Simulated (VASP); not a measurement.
# Fe in VASP: a series of runs

Runs on Fe. Level: PBEsol. Tasks: single point.

Everything below comes from runs of VASP 6.6.1. Logs are shortened: lines on timing, memory, paths and dates and some standing lists are left out, and cuts for length are marked.

### Step 1. The cell of the first run

Symmetry: Im-3m, No. 229, cubic system. Conventional cell: a = 2.648 Å, b = 2.648 Å, c = 2.648 Å, α = 90.00°, β = 90.00°, γ = 90.00°. Within 3.0 Å of Fe (site symmetry m-3m) lie 14 Fe at 2.29 to 2.65 Å.

### Step 2. Single point, PBEsol, collinear spin, ferromagnetic start (strain -0.080 along x and y, -0.080 along z)

Contents of INCAR:

```
SYSTEM = Fe
  PREC = Accurate
  ENCUT = 520
  EDIFF = 1E-7
  ISMEAR = 0
  SIGMA = 0.15
  LREAL = .False.
  LASPH = .True.
  NELM = 150
  ALGO = Normal
  ISIF = 2
  LWAVE = .False.
  LCHARG = .False.
  ISPIN = 2
  MAGMOM = 2.64
  LORBIT = 11
  LMAXMIX = 4
  GGA = PS
  NBANDS = 14
```

Contents of KPOINTS:

```
regular mesh
0
Gamma
  24 24 24
  0 0 0
```

Contents of POSCAR:

```
Fe
1.0
   -1.3238800000      1.3238800000      1.3238800000
    1.3238800000     -1.3238800000      1.3238800000
    1.3238800000      1.3238800000     -1.3238800000
Fe
1
Direct
    0.0000000000      0.0000000000      0.0000000000
```

Potentials or basis: VASP PAW PBE potentials, release 64 (Fe).

On the command line:

```bash
$ cat potpaw_PBE.64/Fe/POTCAR > POTCAR
$ mpirun -np 1 vasp_std > vasp.out
```

OUTCAR:

```text
SYSTEM = Fe
   PREC = Accurate
   ENCUT = 520
   EDIFF = 1E-7
   ISMEAR = 0
   LREAL = .False.
   LASPH = .True.
   NELM = 150
   ISIF = 2
   ISPIN = 2
   LORBIT = 11
   GGA = PS

 ion  position               nearest neighbor table
   1  0.000  0.000  0.000-

  LATTYP: Found a body centered cubic cell.
 ALAT       =     2.6477600000

  Lattice vectors:

 A1 = (  -1.3238800000,   1.3238800000,   1.3238800000)
 A2 = (   1.3238800000,  -1.3238800000,   1.3238800000)
 A3 = (   1.3238800000,   1.3238800000,  -1.3238800000)

Analysis of symmetry for initial positions (statically):
=====================================================================
 Subroutine PRICEL returns:
 Original cell was already a primitive cell.

 Routine SETGRP: Setting up the symmetry group for a
 body centered cubic supercell.

 Subroutine GETGRP returns: Found 48 space group operations
 (whereof 48 operations were pure point group operations)
 out of a pool of 48 trial point group operations.

The static configuration has the point symmetry O_h .

Analysis of symmetry for dynamics (positions and initial velocities):
=====================================================================
 Subroutine PRICEL returns:
 Original cell was already a primitive cell.

 Routine SETGRP: Setting up the symmetry group for a
 body centered cubic supercell.

 Subroutine GETGRP returns: Found 48 space group operations
 (whereof 48 operations were pure point group operations)
 out of a pool of 48 trial point group operations.

The dynamic configuration has the point symmetry O_h .

Analysis of structural, dynamic, and magnetic symmetry:
=====================================================================
 Subroutine PRICEL returns:
 Original cell was already a primitive cell.

 Routine SETGRP: Setting up the symmetry group for a
 body centered cubic supercell.

 Subroutine GETGRP returns: Found 48 space group operations
 (whereof 48 operations were pure point group operations)
 out of a pool of 48 trial point group operations.

The overall configuration has the point symmetry O_h .

 Subroutine INISYM returns: Found 48 space group operations
 (whereof 48 operations are pure point group operations),
 and found     1 'primitive' translations

----------------------------------------------------------------------------------------

                                     Primitive cell

  volume of cell :       9.2812

  direct lattice vectors                    reciprocal lattice vectors
    -1.323880000  1.323880000  1.323880000     0.000000000  0.377677735  0.377677735
     1.323880000 -1.323880000  1.323880000     0.377677735  0.000000000  0.377677735
     1.323880000  1.323880000 -1.323880000     0.377677735  0.377677735  0.000000000

  length of vectors
     2.293027423  2.293027423  2.293027423     0.534116975  0.534116975  0.534116975

  position of ions in fractional coordinates (direct lattice)
     0.000000000  0.000000000  0.000000000

  ion indices of the primitive-cell ions
   primitive index   ion index
                 1           1

----------------------------------------------------------------------------------------

 KPOINTS: regular mesh

Automatic generation of k-mesh.
 Grid dimensions read from file:
 generate k-points for:   24   24   24

 Generating k-lattice:

  Cartesian coordinates                     Fractional coordinates (reciprocal lattice)
     0.000000000  0.015736572  0.015736572     0.041666667  0.000000000  0.000000000
     0.015736572  0.000000000  0.015736572     0.000000000  0.041666667  0.000000000
     0.015736572  0.015736572  0.000000000     0.000000000  0.000000000  0.041666667

  Length of vectors
     0.022254874  0.022254874  0.022254874

  Shift w.r.t. Gamma in fractional coordinates (k-lattice)
     0.000000000  0.000000000  0.000000000

 Subroutine IBZKPT returns following result:
 ===========================================

 Found    413 irreducible k-points:

 Following reciprocal coordinates:
            Coordinates               Weight
  0.000000  0.000000  0.000000      1.000000
  0.041667  0.000000  0.000000     12.000000
  0.083333  0.000000  0.000000     12.000000
  0.125000  0.000000  0.000000     12.000000
  0.166667  0.000000  0.000000     12.000000
  0.208333  0.000000  0.000000     12.000000
[... 16 lines left out ...]
  0.416667  0.041667  0.000000     48.000000
  0.458333  0.041667  0.000000     48.000000
 [... further k-points ...]
   k-points           NKPTS =    413   k-points in BZ     NKDIM =    413   number of bands    NBANDS=     14
   number of dos      NEDOS =    301   number of ions     NIONS =      1
   total plane-waves  NPLWV =   5832
   dimension x,y,z NGX =    18 NGY =   18 NGZ =   18
   dimension x,y,z NGXF=    36 NGYF=   36 NGZF=   36
   ions per type =               1
   NGX,Y,Z   is equivalent  to a cutoff of  13.05, 13.05, 13.05 a.u.
   NGXF,Y,Z  is equivalent  to a cutoff of  26.10, 26.10, 26.10 a.u.
 SYSTEM =  Fe
   PREC   = accura    normal or accurate (medium, high low for compatibility)
   ISTART =      0    job   : 0-new  1-cont  2-samecut
   ICHARG =      2    charge: 1-file 2-atom 10-const
   ISPIN  =      2    spin polarized calculation?
   LNONCOLLINEAR =      F non collinear calculations
   LSORBIT =      F    spin-orbit coupling
   LASPH  =      T    aspherical Exc in radial PAW
   ENCUT  =  520.0 eV  38.22 Ry    6.18 a.u.   4.26  4.26  4.26*2*pi/ulx,y,z
   NELM   =    150;   NELMIN=  2; NELMDL= -5     # of ELM steps
   EDIFF  = 0.1E-06   stopping-criterion for ELM
   LREAL  =      F    real-space projection
   EDIFFG = 0.1E-05   stopping-criterion for IOM
   NSW    =      0    number of steps for IOM
   IBRION =     -1    ionic relax: 0-MD 1-quasi-New 2-CG
   NFREE  =      0    steps in history (QN), initial steepest desc. (CG)
   ISIF   =      2    stress and relaxation
   ISYM   =      2    0-nonsym 1-usesym 2-fastsym
   POTIM  = 0.5000    time-step for ionic-motion
   TEBEG  =    0.0;   TEEND  =   0.0 temperature during run
   PSTRESS=    0.0 pullay stress
   NELECT =       8.0000    total number of electrons
   NUPDOWN=      -1.0000    fix difference up-down
   EMIN   =  10.00;   EMAX   =-10.00  energy-range for DOS
   EFERMI =   0.00;   METHOD = LEGACY
   ISMEAR =     0;   SIGMA  =   0.15  broadening in eV -4-tet -1-fermi 0-gaus
   EFERMI_NEDOS =   21; number of points for ismear=-14 and -15
   IALGO  =     38    algorithm
   IMIX   =      4    mixing-type and parameters
     AMIX     =   0.40;   BMIX     =  1.00
     AMIX_MAG =   1.60;   BMIX_MAG =  1.00
  volume/ion in A,a.u.               =       9.28        62.63
  Fermi-wavevector in a.u.,A,eV,Ry     =   1.558007  2.944207 33.026610  2.427387
  Thomas-Fermi vector in A             =   2.661575
   LORBIT       =     11    0 simple, 1 ext, 2 COOP (PROOUT), +10 PAW based schemes
   GGA     = PS    functional components
   LHFCALC =     F    Hartree Fock is set to
   AEXX    =    0.0000 exact exchange contribution
   IVDW    =     0    specifies the selected vdW correction
   LEPSILON=     F    determine dielectric tensor
   LRPA    =     F    only Hartree local field effects (RPA)
 spin polarized calculation
 Gauss-broadening in eV      SIGMA  =   0.15
  energy-cutoff  :      520.00
  volume of cell :        9.28
 maximum number of plane-waves:       261
 NGX is ok and might be reduce to    18

 number of electron       8.0000003 magnetization       1.8286090

 Free energy of the ion-electron system (eV)
  ---------------------------------------------------
  ext. energy  EPLUGINS =         0.00000000
  ---------------------------------------------------
  free energy    TOTEN  =        -8.72013283 eV

  energy without entropy =       -8.70970158  energy(sigma->0) =       -8.71491721

 E-fermi :   8.0844     XC(G=0): -14.4686

 val. band max:        8.0836872896   @ k =  -0.3333   0.4167   0.2500
 cond. band min:       8.0861279444   @ k =  -0.3750   0.4167   0.2917
 fundamental gap:      0.0024406549
 Fermi energy:         8.0843560938

 spin component 1

 k-point     1 :       0.0000    0.0000    0.0000
  band No.  band energies     occupation
      1      -1.7722      1.00000
      2       5.2682      1.00000
      3       5.2682      1.00000
      4       5.2682      1.00000
      5       7.0041      1.00000
      6       7.0041      1.00000
      7      34.8951      0.00000
      8      34.8951      0.00000
      9      34.8951      0.00000
     10      41.4799      0.00000
     11      41.4799      0.00000
     12      45.1300      0.00000
     13      45.1300      0.00000
     14      45.1300      0.00000
[... 375 lines left out ...]
 k-point    24 :       0.4583    0.0417    0.0000
  band No.  band energies     occupation
      1       1.8650      1.00000
      2       3.7813      1.00000
      3       7.0548      1.00000
      4       7.1338      1.00000
      5       8.1364      0.31196
      6       9.3800      0.00000
      7      17.4995      0.00000
      8      27.7905      0.00000
      9      31.1946      0.00000
     10      35.0589      0.00000
     11      40.0071      0.00000
     12      45.7375      0.00000
     13      51.3918      0.00000
     14      53.4637      0.00000

 [... further k-points ...]

 spin component 2

 k-point     1 :       0.0000    0.0000    0.0000
  band No.  band energies     occupation
      1      -1.4796      1.00000
      2       6.8141      1.00000
      3       6.8142      1.00000
      4       6.8142      1.00000
      5       9.3318      0.00000
      6       9.3318      0.00000
      7      34.8958      0.00000
      8      34.8958      0.00000
      9      34.8958      0.00000
     10      41.8662      0.00000
     11      41.8662      0.00000
     12      45.8008      0.00000
     13      45.8008      0.00000
     14      45.8008      0.00000
[... 375 lines left out ...]
 k-point    24 :       0.4583    0.0417    0.0000
  band No.  band energies     occupation
      1       2.9664      1.00000
      2       5.1587      1.00000
      3       8.3635      0.00425
      4       9.2072      0.00000
      5       9.8147      0.00000
      6      10.9402      0.00000
      7      18.7046      0.00000
      8      28.0374      0.00000
      9      31.7651      0.00000
     10      35.6173      0.00000
     11      40.7283      0.00000
     12      45.9582      0.00000
     13      51.7397      0.00000
     14      54.3790      0.00000

 [... further k-points ...]
[... 5 lines left out ...]
  --------------------------------------------------------------------------------------
  -------------------------------------------------------------------------------------
  Total        2.8332660      2.8332660      2.8332660      0.0000000      0.0000000     -0.0000000
  in kB      489.0937023    489.0937023    489.0937023      0.0000000      0.0000000     -0.0000000
  external PRESSURE =     489.0937023 kB  Pullay stress =       0.0000000 kB

 VOLUME and BASIS-vectors are now :
 -----------------------------------------------------------------------------
  energy-cutoff  :      520.00
  volume of cell :        9.28
      direct lattice vectors                 reciprocal lattice vectors
    -1.323880000  1.323880000  1.323880000     0.000000000  0.377677735  0.377677735
     1.323880000 -1.323880000  1.323880000     0.377677735  0.000000000  0.377677735
     1.323880000  1.323880000 -1.323880000     0.377677735  0.377677735  0.000000000

 POSITION                                       TOTAL-FORCE (eV/Angst)
 -----------------------------------------------------------------------------------
      0.00000      0.00000      0.00000        -0.000000     -0.000000      0.000000
 -----------------------------------------------------------------------------------
    total drift:                                0.000000      0.000000      0.000000

  FREE ENERGIE OF THE ION-ELECTRON SYSTEM (eV)
  ---------------------------------------------------
  free  energy   TOTEN  =        -8.7201328296 eV

  energy  without entropy=       -8.7097015822  energy(sigma->0) =       -8.71491721

 total charge

# of ion       s       p       d       tot
------------------------------------------
    1        0.588   0.751   6.447   7.786

 magnetization (x)

# of ion       s       p       d       tot
------------------------------------------
    1       -0.010  -0.046   1.845   1.789
```

Run time: 99 s. Hardware: 1 thread of Intel Xeon Platinum 8259CL at 2.50GHz (Skylake/Cascade Lake), shared host; peak memory 0.19 GiB.

Results:

| Quantity | Value |
| --- | --- |
| Free energy | -8.7201 eV |
| Pressure | 48.9 GPa |
| Net moment | 1.83 μB per cell |
| Site moments | Fe +1.79 μB |
| Valence electrons inside the program's atomic spheres | Fe 7.79 |

Levels at points of the mesh, in eV from the Fermi level:
Spin up:
| k point | band 3 | band 4 | band 5 | band 6 | band 7 | band 8 |
| --- | --- | --- | --- | --- | --- | --- |
| (0.00, 0.00, 0.00) | -2.82 | -2.82 | -1.08 | -1.08 | 26.81 | 26.81 |
| (0.50, 0.00, 0.00) | -0.99 | -0.79 | 0.34 | 0.87 | 9.31 | 19.90 |
| (0.50, 0.50, 0.50) | 0.49 | 0.49 | 0.49 | 11.33 | 11.33 | 11.33 |
Spin down:
```tsv
k point	band 1	band 2	band 3	band 4	band 5	band 6	band 7	band 8
(0.00, 0.00, 0.00)	-9.56	-1.27	-1.27	-1.27	1.25	1.25	26.81	26.81
(0.50, 0.00, 0.00)	-5.16	-2.94	0.62	1.13	1.61	2.68	10.53	20.11
(0.50, 0.50, 0.50)	-4.78	-4.78	2.28	2.28	2.28	11.69	11.69	11.69
```

Caveat: the cell differs from its parent crystal (strain -0.080 along x and y, -0.080 along z); the cell stands under pressure; the PAW data sets were made with another functional, which shifts forces and pressure a little.

### Step 3. Single point, PBEsol, collinear spin, ferromagnetic start (strain -0.040 along x and y, -0.040 along z)

Contents of INCAR:

```
PREC = Accurate ; ENCUT = 520
EDIFF = 1E-6 ; ISMEAR = 0
SIGMA = 0.15 ; LREAL = False
LASPH = True ; NELM = 150
ALGO = Fast ; ISIF = 2
LWAVE = False ; LCHARG = True
ISPIN = 2 ; MAGMOM = 2.64
LORBIT = 11 ; LMAXMIX = 4
GGA = PS ; LELF = True
LVHAR = True ; NBANDS = 14
```

Contents of KPOINTS:

```
regular mesh
0
Gamma
  24 24 24
```

Contents of POSCAR:

```
Fe
1.0
   -1.3814400000      1.3814400000      1.3814400000
    1.3814400000     -1.3814400000      1.3814400000
    1.3814400000      1.3814400000     -1.3814400000
Fe
1
Direct
    0.0000000000      0.0000000000      0.0000000000
```

Potentials or basis: VASP PAW PBE potentials, release 64 (Fe).

On the command line:

```bash
$ cat potpaw_PBE.64/Fe/POTCAR > POTCAR
$ mpirun -np 1 vasp_std > vasp.out
```

Run time: 92 s. Hardware: 1 thread of Intel Xeon Platinum 8259CL at 2.50GHz (Skylake/Cascade Lake), shared host; peak memory 0.2 GiB.

It converged, with:

| Item | Value |
| --- | --- |
| Free energy | -8.9187 eV |
| Pressure | 6.0 GPa |
| Net moment | 2.06 μB per cell |
| Site moments | Fe +2.04 μB |
| Valence electrons inside the program's atomic spheres | Fe 7.44 |

Levels at points of the mesh, in eV from the Fermi level:
Spin up:
```csv
k point,band 2,band 3,band 4,band 5,band 6,band 7,band 8,band 9
"(0.00, 0.00, 0.00)",-2.50,-2.50,-2.50,-1.08,-1.08,25.61,25.61,25.61
"(0.50, 0.00, 0.00)",-3.73,-1.02,-0.86,0.36,0.54,7.98,18.86,21.29
"(0.50, 0.50, 0.50)",-5.35,0.23,0.23,0.23,10.34,10.34,10.34,16.36
```
Spin down:
```
           k point  band 1  band 2  band 3  band 4  band 5  band 6
(0.00, 0.00, 0.00)   -8.75   -0.71   -0.71   -0.71    1.45    1.45
(0.50, 0.00, 0.00)   -4.19   -2.13    0.60    1.33    1.74    2.61
(0.50, 0.50, 0.50)   -3.67   -3.67    2.27    2.27    2.27   10.69
```

Caveat: the cell differs from its parent crystal (strain -0.040 along x and y, -0.040 along z); the cell stands under pressure; the PAW data sets were made with another functional, which shifts forces and pressure a little.

### Step 4. Single point, PBEsol, collinear spin, ferromagnetic start (strain +0.040 along x and y, +0.040 along z)

Contents of INCAR:

```
SYSTEM = Fe
  ALGO = Normal
  EDIFF = 1E-6
  ENCUT = 520
  GGA = PS
  ISIF = 2
  ISMEAR = 0
  ISPIN = 2
  LASPH = .TRUE.
  LCHARG = .FALSE.
  LMAXMIX = 4
  LORBIT = 11
  LREAL = .FALSE.
  LWAVE = .FALSE.
  MAGMOM = 2.64
  NBANDS = 14
  NELM = 150
  PREC = Accurate
  SIGMA = 0.15
```

Contents of KPOINTS:

```
k-points
0
G
  24 24 24
  0 0 0
```

Contents of POSCAR:

```
Fe
1.0
   -1.4965600000      1.4965600000      1.4965600000
    1.4965600000     -1.4965600000      1.4965600000
    1.4965600000      1.4965600000     -1.4965600000
Fe
1
Direct
    0.0000000000      0.0000000000      0.0000000000
```

On the command line:

```bash
$ cat potpaw_PBE.64/Fe/POTCAR > POTCAR
$ mpirun -np 1 vasp_std > vasp.out
```

Run time: 1.7 min. Hardware: 1 thread of Intel Xeon Platinum 8259CL at 2.50GHz (Skylake/Cascade Lake), shared host; peak memory 0.22 GiB.

Results (log left out):

```yaml
Free_energy: -8.6648 eV
Pressure: -24.8 GPa
Net_moment: 2.60 μB per cell
Site_moments: Fe +2.61 μB
Valence_electrons_inside_the_program's_atomic_spheres: Fe 6.98
```

Levels at points of the mesh, in eV from the Fermi level:
Spin up:
| k point | band 3 | band 4 | band 5 | band 6 | band 7 | band 8 |
| --- | --- | --- | --- | --- | --- | --- |
| (0.00, 0.00, 0.00) | -2.23 | -2.23 | -1.21 | -1.21 | 23.23 | 23.23 |
| (0.50, 0.00, 0.00) | -1.20 | -1.08 | -0.14 | 0.42 | 5.80 | 16.80 |
| (0.50, 0.50, 0.50) | -0.35 | -0.35 | -0.35 | 8.65 | 8.65 | 8.65 |
Spin down:
```
           k point  band 1  band 2  band 3  band 4  band 5  band 6  band 7  band 8
(0.00, 0.00, 0.00)   -7.43    0.15    0.15    0.15    1.71    1.71   23.05   23.05
(0.50, 0.00, 0.00)   -2.77   -0.90    0.58    1.61    1.91    2.59    7.42   16.89
(0.50, 0.50, 0.50)   -2.10   -2.10    2.34    2.34    2.34    9.02    9.02    9.02
```

Caveat: the cell differs from its parent crystal (strain +0.040 along x and y, +0.040 along z); the cell stands under tension; the PAW data sets were made with another functional, which shifts forces and pressure a little.

### Step 5. Single point, PBEsol, collinear spin, ferromagnetic start (strain +0.080 along x and y, +0.080 along z)

Contents of INCAR:

```
SYSTEM = Fe
ALGO = Fast
EDIFF = 1E-7
ENCUT = 520
GGA = PS
ISIF = 2
ISMEAR = 0
ISPIN = 2
LASPH = .True.
LCHARG = .True.
LELF = .True.
LMAXMIX = 4
LORBIT = 11
LREAL = .False.
LVHAR = .True.
LWAVE = .False.
MAGMOM = 2.64
NBANDS = 14
NELM = 150
PREC = Accurate
SIGMA = 0.15
```

Contents of KPOINTS:

```
k-points
0
Gamma
  24 24 24
  0 0 0
```

Contents of POSCAR:

```
Fe
1.0
   -1.5541200000      1.5541200000      1.5541200000
    1.5541200000     -1.5541200000      1.5541200000
    1.5541200000      1.5541200000     -1.5541200000
Fe
1
Direct
    0.0000000000      0.0000000000      0.0000000000
```

On the command line:

```bash
$ cat potpaw_PBE.64/Fe/POTCAR > POTCAR
$ mpirun -np 1 vasp_std > vasp.out
```

Wall time 2.2 min (1 thread of Intel Xeon Platinum 8259CL at 2.50GHz (Skylake/Cascade Lake), shared host); peak memory 0.24 GiB.

It converged, with:

```yaml
Free_energy: -8.3862 eV
Pressure: -30.1 GPa
Net_moment: 2.72 μB per cell
Site_moments: Fe +2.77 μB
Valence_electrons_inside_the_program's_atomic_spheres: Fe 6.82
```

Levels at points of the mesh, in eV from the Fermi level:
Spin up:
```csv
k point,band 3,band 4,band 5,band 6,band 7,band 8
"(0.00, 0.00, 0.00)",-2.32,-2.32,-1.47,-1.47,22.01,22.01
"(0.50, 0.00, 0.00)",-1.46,-1.37,-0.57,0.34,4.79,15.70
"(0.50, 0.50, 0.50)",-0.74,-0.74,-0.74,7.84,7.84,7.84
```
Spin down:
```csv
k point,band 1,band 2,band 3,band 4,band 5,band 6,band 7,band 8
"(0.00, 0.00, 0.00)",-7.02,0.20,0.20,0.20,1.56,1.56,21.76,21.76
"(0.50, 0.00, 0.00)",-2.45,-0.71,0.45,1.46,1.73,2.29,6.44,15.77
"(0.50, 0.50, 0.50)",-1.73,-1.73,2.08,2.08,2.08,8.18,8.18,8.18
```

Caveat: the cell differs from its parent crystal (strain +0.080 along x and y, +0.080 along z); the cell stands under tension; the PAW data sets were made with another functional, which shifts forces and pressure a little.

(Part 1 of 2 ends here.)
